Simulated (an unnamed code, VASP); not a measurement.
**AlRu: VASP beside the unnamed code**

```
Ru Al
1.0
     3.00436    0.00000    0.00000
     0.00000    3.00436    0.00000
     0.00000    0.00000    3.00436
Ru Al
1 1
Direct
  0.00000 0.00000 0.00000
  0.50000 0.50000 0.50000
```

Alike in both runs: functional PBE; k mesh 15 × 15 × 15; occupations fermi-dirac, width 0.1 eV; no spin polarisation.

The unnamed code relaxed the structure, and its values are those at the end. VASP's run is a single point on that final structure, the one shown.

```csv
,VASP,unnamed code
version,VASP 6.6.1,unnamed code
potentials or method,"VASP PAW PBE potentials, release 64 (Ru_pv, Al)","PAW with the unnamed code's default frozen-core files, scalar-relativistic"
plane-wave cutoff (eV),520,420
valence electrons in the cell,17,19
```

|  | VASP | unnamed code | unnamed code less VASP |
| --- | --- | --- | --- |
| pressure (GPa) | 0.0 | 0.0 | +0.04 |

With one functional, cell and mesh, what is left measures potentials, basis and numerics. VASP's potentials hold 17 valence electrons a cell and the unnamed code's 19, so a difference there can come from the potentials and not from the codes.

Run times:

- unnamed code: 9.4 s of wall time on 1 thread of an Intel Xeon Platinum 8488C (Sapphire Rapids), started by `dft run input.yaml --threads 1 --pin off --max-ram 3584MiB --backend cpu --events-out ev --progress --plain --runs-dir out`.

Each run was timed once on a host shared with other jobs, which can slow it. The unnamed code's time covers its whole relaxation, of 5 steps. The unnamed code was a development build. These times show the scale of the cost.
